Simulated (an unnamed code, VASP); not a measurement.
# Two plane-wave programs on Os3Br

```
CELL_PARAMETERS angstrom
3.95260 0.00000 0.00000
0.00000 3.95260 0.00000
0.00000 0.00000 3.95260
ATOMIC_POSITIONS crystal
Os 0.00000 0.50000 0.50000
Os 0.50000 0.00000 0.50000
Os 0.50000 0.50000 0.00000
Br 0.00000 0.00000 0.00000
```

Alike in both runs: functional PBE; k mesh 12 × 12 × 12; occupations gaussian, width 0.1 eV; no spin polarisation.

The unnamed code relaxed the structure, and its values are those at the end. VASP's run is a single point on that final structure, the one shown.

```csv
,VASP,unnamed code
version,VASP 6.6.1,unnamed code
potentials or method,"VASP PAW PBE potentials, release 64 (Os, Br)","scalar-relativistic, plane waves, PAW"
plane-wave cutoff (eV),520,420
valence electrons in the cell,31,55
```

VASP gave:

```
gap on the k mesh at the Fermi level (eV) : none
pressure (GPa)                            : 0.3
```

Question: Which values does the unnamed code return?

Answer: gap on the k mesh at the Fermi level (eV): none; pressure (GPa): 0.0.

A gap of «none» marks a metal or a gap that the smearing closes. The functional is the same, so the differences come from potentials, cutoffs and numerics. VASP's potentials hold 31 valence electrons a cell and the unnamed code's 55, so a difference there can come from the potentials and not from the codes.

Neither program's run includes spin-orbit coupling.

Time and hardware:

|  | unnamed code | VASP |
| --- | --- | --- |
| wall time | 18 s | not given |
| run on | 1 thread | 1 core |
| processor | Intel Xeon 6975P-C (Granite Rapids) | Intel Xeon 6975P-C (Granite Rapids) |
| launch command | `dft run input.yaml --threads 1 --pin off --max-ram 2560MiB --backend cpu --events-out ev --progress --plain --runs-dir out` | `mpirun -np 1 vasp_std > vasp.out` |

Each run was timed once on a host shared with other jobs, which can slow it. The unnamed code's time covers its whole relaxation, of 4 steps. The unnamed code was a development build.
